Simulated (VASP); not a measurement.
RbTlN3, 10 atoms in the cell. The typed cell holds 10 atoms: a = 7.017 Å, b = 6.098 Å, c = 5.095 Å, α = 90.00°, β = 106.34°, γ = 90.00°. 

| Property | Result |
| --- | --- |
| Program | VASP 6.6.1 |
| Task | single point |
| Functional | PBE |
| Potentials or basis | VASP PAW PBE potentials, release 64 (Tl_d, N, Rb_sv) |
| Cutoff | 520 eV |
| k mesh | 2 × 3 × 3 |
| Occupations | methfessel-paxton, width 0.15 eV |
| Spin | no spin polarisation |
| Dipole correction | no |
| Further INCAR settings | ALGO = Normal; EDIFF = 1e-06; NBANDS = 48 |

Potentials or basis: VASP PAW PBE potentials, release 64 (Tl_d, N, Rb_sv).

Command:

```console
$ cat potpaw_PBE.64/Tl_d/POTCAR potpaw_PBE.64/N/POTCAR potpaw_PBE.64/Rb_sv/POTCAR > POTCAR
$ mpirun -np 1 vasp_std > vasp.out
```

Hardware: 1 thread of Intel(R) Xeon(R) Processor (Emerald Rapids) (shared host).

How long does it take, and how much memory?

It took 2.6 min on 1 thread of Intel(R) Xeon(R) Processor (Emerald Rapids) (shared host), peak memory 0.36 GiB. Counts: scf iterations 19, k points 10.
